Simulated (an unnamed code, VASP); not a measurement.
# GaN in VASP and in the unnamed code

```xyz
6
Lattice="2.7727 0.0000 0.0000 -1.3863 2.4012 0.0000 0.0000 0.0000 7.1233" Properties=species:S:1:pos:R:3 pbc="T T T"
Ga    0.0000    1.6008    5.8019
Ga    0.0000    0.0000    3.5616
Ga    1.3863    0.8004    1.3214
N     0.0000    0.0000    0.0000
N     1.3863    0.8004    4.6712
N     0.0000    1.6008    2.4521
```

Alike in both runs: task relaxation of cell and atoms; functional PBE; k mesh 6 × 6 × 4; occupations gaussian, width 0.1 eV; no spin polarisation.

|  | VASP | unnamed code |
| --- | --- | --- |
| version | VASP 6.6.1 | unnamed code |
| potentials or method | VASP PAW PBE potentials, release 64 (Ga_d, N), cutoff 600 eV | scalar-relativistic, plane waves, PAW |
| valence electrons in the cell | 54 | 54 |

VASP gave:

| Property | Result |
| --- | --- |
| gap on the k mesh at the Fermi level, each at its own relaxed structure (eV) | 0.36 |
| relaxed volume (Å³/atom) | 9.76 |
| relaxed cell length with the largest relative difference (Å) | 7.406 |

Estimate the unnamed code's values.

gap on the k mesh at the Fermi level, each at its own relaxed structure (eV): 0.40; relaxed volume (Å³/atom): 9.72; relaxed cell length with the largest relative difference (Å): 7.392.

The k mesh is coarse, so the values compare programs but aren't converged. Noted on VASP's run: the volume moved by over 15 %.

Cost of the runs:

|  | VASP | unnamed code |
| --- | --- | --- |
| wall time | not given | 18 s |
| run on | 1 core | 1 thread |
| processor | Intel Xeon 8259CL | Intel Xeon Platinum 8488C (Sapphire Rapids) |
| launch command | `mpirun -np 1 vasp_std > vasp.out` | `dft run input.yaml --threads 1 --pin off --max-ram 2560MiB --backend cpu --events-out ev --progress --plain --runs-dir out` |

Each time is that of a single run on a shared host, so it is rough. The unnamed code's time covers its whole relaxation, of 7 steps. The unnamed code was a development build.
